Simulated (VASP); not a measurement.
A run of VASP 6.6.1:

The input INCAR:

```
SYSTEM = ScGa2N3
PREC = Accurate ; ENCUT = 600
EDIFF = 1E-6 ; ISMEAR = 0
SIGMA = 0.1 ; LREAL = .FALSE.
LASPH = .TRUE. ; NELM = 120
ALGO = Normal ; ISIF = 2
LWAVE = .FALSE. ; LCHARG = .FALSE.
GGA = PE ; NBANDS = 35
GGA_COMPAT = .FALSE.
```

Contents of KPOINTS:

```
Automatic mesh
0
G
  6 6 2
  0 0 0
```

File POSCAR:

```
ScGa2N3
1.0
    3.2980242992      0.0000000000      0.0000000000
   -1.6490121496      2.8561728254      0.0000000000
    0.0000000000      0.0000000000      8.0998219608
Sc Ga N
1 2 3
Direct
    0.0000000000      0.0000000000      0.9983659107
    0.6666666667      0.3333333333      0.6617433806
    0.3333333333      0.6666666667      0.3403915490
    0.6666666667      0.3333333333      0.9046601904
    0.0000000000      0.0000000000      0.2610818497
    0.3333333333      0.6666666667      0.5837571195
```

Potentials or basis: VASP PAW PBE potentials, release 64 (Sc_sv, Ga_d, N).

Run with:

```sh
$ cat potpaw_PBE.64/Sc_sv/POTCAR potpaw_PBE.64/Ga_d/POTCAR potpaw_PBE.64/N/POTCAR > POTCAR
$ mpirun -np 1 vasp_std > vasp.out
```

Hardware: 1 thread of Intel Xeon 8481C, on a shared host.

Q: How long does it take, and how much memory?

A: It took 79 s on 1 thread of Intel Xeon 8481C, on a shared host, peak memory 0.24 GiB. Counts: scf iterations 16, k points 14.
